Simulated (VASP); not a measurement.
# MgH2 (Fm-3m) in VASP: a series of runs

MgH2 is run at these levels: PBEsol, r2SCAN; tasks: single point.

Program: VASP 6.6.1. These are calculated values, not measurements. Logs are shortened: lines on timing, memory, paths and dates and some standing lists are left out, and cuts for length are marked.

**1. The cell of the first run**

It takes space group Fm-3m (No. 225, cubic). Conventional cell: a = 4.591 Å, b = 4.591 Å, c = 4.591 Å, α = 90.00°, β = 90.00°, γ = 90.00°. Within 2.6 Å of Mg (site symmetry m-3m) lie 8 H at 1.99 Å. H (site symmetry -43m) has 4 Mg at 1.99 Å and 6 H at 2.30 Å within 2.6 Å.

**2. Single point, PBEsol**

Input file INCAR:

```
SYSTEM = MgH2
ALGO = Normal
EDIFF = 1E-6
ENCUT = 600
GGA = PS
GGA_COMPAT = .FALSE.
ISIF = 2
ISMEAR = 1
LASPH = .TRUE.
LCHARG = .TRUE.
LELF = .TRUE.
LREAL = .FALSE.
LVHAR = .TRUE.
LWAVE = .FALSE.
NBANDS = 9
NELM = 120
PREC = Accurate
SIGMA = 0.1
```

Input file KPOINTS:

```
k-points
0
G
  16 16 16
  0 0 0
```

Input file POSCAR:

```
MgH2
1.0
    0.0000000000      2.2954678021      2.2954678021
    2.2954678021      0.0000000000      2.2954678021
    2.2954678021      2.2954678021      0.0000000000
Mg H
1 2
Direct
    0.0000000000      0.0000000000      0.0000000000
    0.7500000000      0.7500000000      0.7500000000
    0.2500000000      0.2500000000      0.2500000000
```

Potentials or basis: VASP PAW PBE potentials, release 64 (Mg, H).

Started as:

```bash
$ cat potpaw_PBE.64/Mg/POTCAR potpaw_PBE.64/H/POTCAR > POTCAR
$ mpirun -np 1 vasp_std > vasp.out
```

OUTCAR:

```text
SYSTEM = MgH2
   EDIFF = 1E-6
   ENCUT = 600
   GGA = PS
   ISIF = 2
   ISMEAR = 1
   LASPH = .TRUE.
   LREAL = .FALSE.
   NELM = 120
   PREC = Accurate

 ion  position               nearest neighbor table
   1  0.000  0.000  0.000-   2 1.99   2 1.99   2 1.99   2 1.99   3 1.99   3 1.99   3 1.99   3 1.99

   2  0.750  0.750  0.750-   1 1.99   1 1.99   1 1.99   1 1.99
   3  0.250  0.250  0.250-   1 1.99   1 1.99   1 1.99   1 1.99

  LATTYP: Found a face centered cubic cell.
 ALAT       =     4.5909356042

  Lattice vectors:

 A1 = (   0.0000000000,   2.2954678021,   2.2954678021)
 A2 = (   2.2954678021,   0.0000000000,   2.2954678021)
 A3 = (   2.2954678021,   2.2954678021,   0.0000000000)

Analysis of symmetry for initial positions (statically):
=====================================================================
 Subroutine PRICEL returns:
 Original cell was already a primitive cell.

 Routine SETGRP: Setting up the symmetry group for a
 face centered cubic supercell.

 Subroutine GETGRP returns: Found 48 space group operations
 (whereof 48 operations were pure point group operations)
 out of a pool of 48 trial point group operations.

The static configuration has the point symmetry O_h .

Analysis of symmetry for dynamics (positions and initial velocities):
=====================================================================
 Subroutine PRICEL returns:
 Original cell was already a primitive cell.

 Routine SETGRP: Setting up the symmetry group for a
 face centered cubic supercell.

 Subroutine GETGRP returns: Found 48 space group operations
 (whereof 48 operations were pure point group operations)
 out of a pool of 48 trial point group operations.

The dynamic configuration has the point symmetry O_h .

 Subroutine INISYM returns: Found 48 space group operations
 (whereof 48 operations are pure point group operations),
 and found     1 'primitive' translations

----------------------------------------------------------------------------------------

                                     Primitive cell

  volume of cell :      24.1904

  direct lattice vectors                    reciprocal lattice vectors
     0.000000000  2.295467802  2.295467802    -0.217820524  0.217820524  0.217820524
     2.295467802  0.000000000  2.295467802     0.217820524 -0.217820524  0.217820524
     2.295467802  2.295467802  0.000000000     0.217820524  0.217820524 -0.217820524

  length of vectors
     3.246281698  3.246281698  3.246281698     0.377276215  0.377276215  0.377276215

  position of ions in fractional coordinates (direct lattice)
     0.000000000  0.000000000  0.000000000
     0.750000000  0.750000000  0.750000000
     0.250000000  0.250000000  0.250000000

  ion indices of the primitive-cell ions
   primitive index   ion index
                 1           1
                 2           2
                 3           3

----------------------------------------------------------------------------------------

 KPOINTS: k-points

Automatic generation of k-mesh.
 Grid dimensions read from file:
 generate k-points for:   16   16   16

 Generating k-lattice:

  Cartesian coordinates                     Fractional coordinates (reciprocal lattice)
    -0.013613783  0.013613783  0.013613783     0.062500000  0.000000000  0.000000000
     0.013613783 -0.013613783  0.013613783     0.000000000  0.062500000  0.000000000
     0.013613783  0.013613783 -0.013613783     0.000000000  0.000000000  0.062500000

  Length of vectors
     0.023579763  0.023579763  0.023579763

  Shift w.r.t. Gamma in fractional coordinates (k-lattice)
     0.000000000  0.000000000  0.000000000

 Subroutine IBZKPT returns following result:
 ===========================================

 Found    145 irreducible k-points:

 Following reciprocal coordinates:
            Coordinates               Weight
  0.000000  0.000000  0.000000      1.000000
  0.062500  0.000000  0.000000      8.000000
  0.125000  0.000000  0.000000      8.000000
  0.187500  0.000000  0.000000      8.000000
  0.250000  0.000000  0.000000      8.000000
  0.312500  0.000000  0.000000      8.000000
[... 16 lines left out ...]
 -0.125000  0.062500  0.000000     24.000000
 -0.062500  0.062500  0.000000     12.000000
 [... further k-points ...]
   k-points           NKPTS =    145   k-points in BZ     NKDIM =    145   number of bands    NBANDS=      9
   number of dos      NEDOS =    301   number of ions     NIONS =      3
   total plane-waves  NPLWV =  21952
   dimension x,y,z NGX =    28 NGY =   28 NGZ =   28
   dimension x,y,z NGXF=    56 NGYF=   56 NGZF=   56
   ions per type =               1   2
   NGX,Y,Z   is equivalent  to a cutoff of  14.34, 14.34, 14.34 a.u.
   NGXF,Y,Z  is equivalent  to a cutoff of  28.68, 28.68, 28.68 a.u.
 SYSTEM =  MgH2
   PREC   = accura    normal or accurate (medium, high low for compatibility)
   ISTART =      0    job   : 0-new  1-cont  2-samecut
   ICHARG =      2    charge: 1-file 2-atom 10-const
   ISPIN  =      1    spin polarized calculation?
   LNONCOLLINEAR =      F non collinear calculations
   LSORBIT =      F    spin-orbit coupling
   LASPH  =      T    aspherical Exc in radial PAW
   ENCUT  =  600.0 eV  44.10 Ry    6.64 a.u.   6.48  6.48  6.48*2*pi/ulx,y,z
   NELM   =    120;   NELMIN=  2; NELMDL= -5     # of ELM steps
   EDIFF  = 0.1E-05   stopping-criterion for ELM
   LREAL  =      F    real-space projection
   EDIFFG = 0.1E-04   stopping-criterion for IOM
   NSW    =      0    number of steps for IOM
   IBRION =     -1    ionic relax: 0-MD 1-quasi-New 2-CG
   NFREE  =      0    steps in history (QN), initial steepest desc. (CG)
   ISIF   =      2    stress and relaxation
   ISYM   =      2    0-nonsym 1-usesym 2-fastsym
   POTIM  = 0.5000    time-step for ionic-motion
   TEBEG  =    0.0;   TEEND  =   0.0 temperature during run
   PSTRESS=    0.0 pullay stress
   NELECT =       4.0000    total number of electrons
   NUPDOWN=      -1.0000    fix difference up-down
   EMIN   =  10.00;   EMAX   =-10.00  energy-range for DOS
   EFERMI =   0.00;   METHOD = LEGACY
   ISMEAR =     1;   SIGMA  =   0.10  broadening in eV -4-tet -1-fermi 0-gaus
   EFERMI_NEDOS =   21; number of points for ismear=-14 and -15
   IALGO  =     38    algorithm
   IMIX   =      4    mixing-type and parameters
     AMIX     =   0.40;   BMIX     =  1.00
     AMIX_MAG =   1.60;   BMIX_MAG =  1.00
  volume/ion in A,a.u.               =       8.06        54.42
  Fermi-wavevector in a.u.,A,eV,Ry     =   0.898560  1.698032 10.985475  0.807410
  Thomas-Fermi vector in A             =   2.021284
   LORBIT       =      0    0 simple, 1 ext, 2 COOP (PROOUT), +10 PAW based schemes
   GGA     = PS    functional components
   LHFCALC =     F    Hartree Fock is set to
   AEXX    =    0.0000 exact exchange contribution
   IVDW    =     0    specifies the selected vdW correction
   LEPSILON=     F    determine dielectric tensor
   LRPA    =     F    only Hartree local field effects (RPA)
 non-spin polarized calculation
 Methfessel and Paxton  Order N= 1 SIGMA  =   0.10
  energy-cutoff  :      600.00
  volume of cell :       24.19
 maximum number of plane-waves:       869
 NGX is ok and might be reduce to    28

 number of electron       4.0000000 magnetization

 Free energy of the ion-electron system (eV)
  ---------------------------------------------------
  ext. energy  EPLUGINS =         0.00000000
  ---------------------------------------------------
  free energy    TOTEN  =        -8.56357352 eV

  energy without entropy =       -8.56346550  energy(sigma->0) =       -8.56353751

 E-fermi :   3.5105     XC(G=0):  -9.4993

 val. band max:        3.4997847913   @ k =  -0.3750   0.4375   0.0625
 cond. band min:       3.5628522085   @ k =   0.4375   0.4375   0.0000
 fundamental gap:      0.0630674171
 Fermi energy:         3.5104661972

 k-point     1 :       0.0000    0.0000    0.0000
  band No.  band energies     occupation
      1      -7.1717      2.00000
      2       4.8579     -0.00000
      3      13.2071      0.00000
      4      13.2071      0.00000
      5      13.2071      0.00000
      6      16.3567      0.00000
      7      16.3567      0.00000
      8      16.3567      0.00000
      9      17.1635      0.00000

 k-point     2 :       0.0625    0.0000    0.0000
  band No.  band energies     occupation
      1      -7.0940      2.00000
      2       4.6616     -0.00000
      3      12.8463      0.00000
      4      13.1044      0.00000
      5      13.1044      0.00000
      6      16.5284      0.00000
      7      16.6007      0.00000
      8      16.6007      0.00000
      9      17.1131      0.00000

 k-point     3 :       0.1250    0.0000    0.0000
  band No.  band energies     occupation
      1      -6.8621      2.00000
      2       4.0979     -0.00000
      3      12.1414      0.00000
      4      12.8776      0.00000
      5      12.8776      0.00000
      6      15.9309      0.00000
      7      17.2279      0.00000
      8      17.2279      0.00000
      9      17.9382      0.00000

 k-point     4 :       0.1875    0.0000    0.0000
  band No.  band energies     occupation
      1      -6.4783      2.00000
      2       3.2372      2.00077
      3      11.4795      0.00000
      4      12.6506      0.00000
      5      12.6506      0.00000
      6      15.0291      0.00000
      7      16.9193      0.00000
      8      16.9193      0.00000
      9      18.2648      0.00000

 k-point     5 :       0.2500    0.0000    0.0000
  band No.  band energies     occupation
      1      -5.9470      2.00000
      2       2.1743      2.00000
      3      10.9895      0.00000
      4      12.4945      0.00000
      5      12.4945      0.00000
      6      14.1060      0.00000
      7      15.8918      0.00000
      8      15.8918      0.00000
      9      19.4018      0.00000

 k-point     6 :       0.3125    0.0000    0.0000
  band No.  band energies     occupation
      1      -5.2745      2.00000
      2       1.0024      2.00000
      3      10.6956      0.00000
      4      12.4408      0.00000
      5      12.4408      0.00000
      6      13.2531      0.00000
      7      14.9919      0.00000
      8      14.9919      0.00000
      9      20.7214      0.00000
[... 169 lines left out ...]
 k-point    21 :      -0.2500    0.0625    0.0000
  band No.  band energies     occupation
      1      -5.6725      2.00000
      2       1.7693      2.00000
      3      10.0443      0.00000
      4      12.4315      0.00000
      5      13.2626      0.00000
      6      13.4567      0.00000
      7      14.6105      0.00000
      8      17.2301      0.00000
      9      18.9504      0.00000

 k-point    22 :      -0.1875    0.0625    0.0000
  band No.  band energies     occupation
      1      -6.2502      2.00000
      2       2.8355      2.00000
      3      10.5480      0.00000
      4      12.5286      0.00000
      5      13.5042      0.00000
      6      14.1811      0.00000
      7      15.6012      0.00000
      8      17.8147      0.00000
      9      17.9964      0.00000

 k-point    23 :      -0.1250    0.0625    0.0000
  band No.  band energies     occupation
      1      -6.6827      2.00000
      2       3.7250     -0.00971
      3      11.2685      0.00000
      4      12.6890      0.00000
      5      13.5343      0.00000
      6      15.1573      0.00000
      7      16.6908      0.00000
      8      17.0257      0.00000
      9      17.6729      0.00000

 k-point    24 :      -0.0625    0.0625    0.0000
  band No.  band energies     occupation
      1      -6.9650      2.00000
      2       4.3553     -0.00000
      3      12.1375      0.00000
      4      12.8715      0.00000
      5      13.4252      0.00000
      6      16.0463      0.00000
      7      16.5207      0.00000
      8      17.1485      0.00000
      9      17.7577      0.00000

 [... further k-points ...]

------------------------ aborting loop because EDIFF is reached ----------------------------------------

  FORCE on cell =-STRESS in cart. coord.  units (eV):
  Direction    XX          YY          ZZ          XY          YZ          ZX
  --------------------------------------------------------------------------------------
  -------------------------------------------------------------------------------------
  Total        0.8984982      0.8984982      0.8984982     -0.0000000     -0.0000000      0.0000000
  in kB       59.5092070     59.5092070     59.5092070     -0.0000000     -0.0000000      0.0000000
  external PRESSURE =      59.5092070 kB  Pullay stress =       0.0000000 kB

 VOLUME and BASIS-vectors are now :
 -----------------------------------------------------------------------------
  energy-cutoff  :      600.00
  volume of cell :       24.19
      direct lattice vectors                 reciprocal lattice vectors
     0.000000000  2.295467802  2.295467802    -0.217820524  0.217820524  0.217820524
     2.295467802  0.000000000  2.295467802     0.217820524 -0.217820524  0.217820524
     2.295467802  2.295467802  0.000000000     0.217820524  0.217820524 -0.217820524

 POSITION                                       TOTAL-FORCE (eV/Angst)
 -----------------------------------------------------------------------------------
      0.00000      0.00000      0.00000         0.000000      0.000000      0.000000
      3.44320      3.44320      3.44320        -0.000000     -0.000000      0.000000
      1.14773      1.14773      1.14773         0.000000      0.000000     -0.000000
 -----------------------------------------------------------------------------------
    total drift:                                0.000000      0.000000     -0.000000

  FREE ENERGIE OF THE ION-ELECTRON SYSTEM (eV)
  ---------------------------------------------------
  free  energy   TOTEN  =        -8.5635735155 eV

  energy  without entropy=       -8.5634655036  energy(sigma->0) =       -8.56353751
```

It took 29 s on 1 thread of Intel Xeon (Emerald Rapids), shared host; peak memory 0.19 GiB.

What came out:

```yaml
Free_energy: -8.5636 eV
Pressure: 6.0 GPa
Band_gap_on_the_k_mesh: zero (bands 2 and 3 overlap by 1.89 eV)
```

Caveat: the cell stands under pressure; the PAW data sets were made with another functional, which shifts forces and pressure a little.

**3. Single point, r2SCAN (strained)**

Input file POSCAR:

```
MgH2
1.0
    0.0000000000      2.3073493272      2.3073493272
    2.3073493272      0.0000000000      2.3073493272
    2.3073493272      2.3073493272      0.0000000000
Mg H
1 2
Direct
    0.0000000000      0.0000000000      0.0000000000
    0.7500000000      0.7500000000      0.7500000000
    0.2500000000      0.2500000000      0.2500000000
```

Input file INCAR.step1:

```
SYSTEM = MgH2
ALGO = Normal
EDIFF = 1E-5
ENCUT = 660
GGA = PE
GGA_COMPAT = .False.
ISMEAR = 0
LASPH = .True.
LCHARG = .False.
LREAL = .False.
LWAVE = .True.
NBANDS = 9
NELM = 120
PREC = Accurate
SIGMA = 0.1
```

Input file INCAR.step2:

```
SYSTEM = MgH2
ALGO = Normal
EDIFF = 1E-6
ENCUT = 660
GGA_COMPAT = .False.
ISIF = 2
ISMEAR = 0
ISTART = 1
LASPH = .True.
LCHARG = .False.
LMIXTAU = .True.
LREAL = .False.
LWAVE = .False.
METAGGA = R2SCAN
NBANDS = 9
NELM = 120
PREC = Accurate
SIGMA = 0.1
```

Input file KPOINTS:

```
k-points
0
Gamma
  16 16 16
  0 0 0
```

Potentials or basis: VASP PAW PBE potentials, release 64 (Mg, H).

Started as:

```bash
$ cat potpaw_PBE.64/Mg/POTCAR potpaw_PBE.64/H/POTCAR > POTCAR
$ cp INCAR.step1 INCAR
$ mpirun -np 1 vasp_std > vasp.out
$ cp INCAR.step2 INCAR
$ mpirun -np 1 vasp_std > vasp.out
```

Wall time 2.9 min (1 thread of Intel Xeon 8481C, shared host); peak memory 0.2 GiB.

It converged, with:

- Free energy: -11.5053 eV
- Pressure: 4.6 GPa
- Band gap on the k mesh: zero (bands 2 and 3 overlap by 1.13 eV)

Levels at points of the mesh, in eV from the Fermi level:
```
           k point  band 1  band 2  band 3  band 4  band 5  band 6
(0.00, 0.00, 0.00)  -11.23    0.79    9.88    9.88    9.88   13.59
(0.50, 0.00, 0.00)   -6.54   -6.50    7.37    8.59    9.65    9.65
(0.50, 0.50, 0.00)   -6.64   -2.97   -0.34    5.14    5.14    9.24
```

Caveat: the cell differs from its parent crystal (strained); the cell stands under pressure; the PAW data sets were made with another functional, which shifts forces and pressure a little.

**4. Single point, PBEsol (strained)**

Input file INCAR:

```
SYSTEM = MgH2
PREC = Accurate
ENCUT = 600
EDIFF = 1E-6
ISMEAR = 0
SIGMA = 0.1
LREAL = .FALSE.
LASPH = .TRUE.
NELM = 120
ALGO = Normal
ISIF = 2
LWAVE = .FALSE.
LCHARG = .FALSE.
GGA = PS
NBANDS = 9
GGA_COMPAT = .FALSE.
```

Input file KPOINTS:

```
regular mesh
0
G
  16 16 16
  0 0 0
```

Input file POSCAR:

```
MgH2
1.0
    0.0000000000      2.4452131162      2.4452131162
    2.4452131162      0.0000000000      2.4452131162
    2.4452131162      2.4452131162      0.0000000000
Mg H
1 2
Direct
    0.0000000000      0.0000000000      0.0000000000
    0.7500000000      0.7500000000      0.7500000000
    0.2500000000      0.2500000000      0.2500000000
```

Started as:

```bash
$ cat potpaw_PBE.64/Mg/POTCAR potpaw_PBE.64/H/POTCAR > POTCAR
$ mpirun -np 1 vasp_std > vasp.out
```

Wall time 20 s (1 thread of Intel Xeon 8481C, shared host); peak memory 0.19 GiB.

It converged, with:

- Free energy: -8.5481 eV
- Pressure: -5.4 GPa
- Band gap on the k mesh: zero (bands 2 and 3 overlap by 1.38 eV)

Levels at points of the mesh, in eV from the Fermi level:
```csv
k point,band 1,band 2,band 3,band 4,band 5,band 6
"(0.00, 0.00, 0.00)",-9.44,0.95,8.97,8.97,8.97,11.08
"(0.50, 0.00, 0.00)",-5.40,-5.28,6.48,6.67,8.53,8.53
"(0.50, 0.50, 0.00)",-5.37,-2.12,-0.43,4.42,4.42,7.33
```

Caveat: the cell differs from its parent crystal (strained); the cell stands under tension; the PAW data sets were made with another functional, which shifts forces and pressure a little.

**5. Overview**

```tsv
level	cell	cutoff (eV)	smearing	gap on the mesh (eV)	pressure (GPa)
PBEsol	a = 3.246 Å, angles 60.0°, 3 atoms	600	methfessel-paxton 0.1 eV	none	6.0
r2SCAN	a = 3.263 Å, angles 60.0°, 3 atoms	660	gaussian 0.1 eV	none	4.6
PBEsol	a = 3.458 Å, angles 60.0°, 3 atoms	600	gaussian 0.1 eV	none	-5.4
```

Alike in all rows: task single point; potentials or basis VASP PAW PBE potentials, release 64 (Mg, H); no spin polarisation; k mesh 16 × 16 × 16.

Caveats: the PAW data sets were made with another functional, which shifts forces and pressure a little; the cell stands under pressure (at least some runs); the cell stands under tension (at least some runs).

Absolute energies hang on the potentials; compare differences alone.

The gap in the log of VASP goes by the Fermi energy; the results here count the filled bands.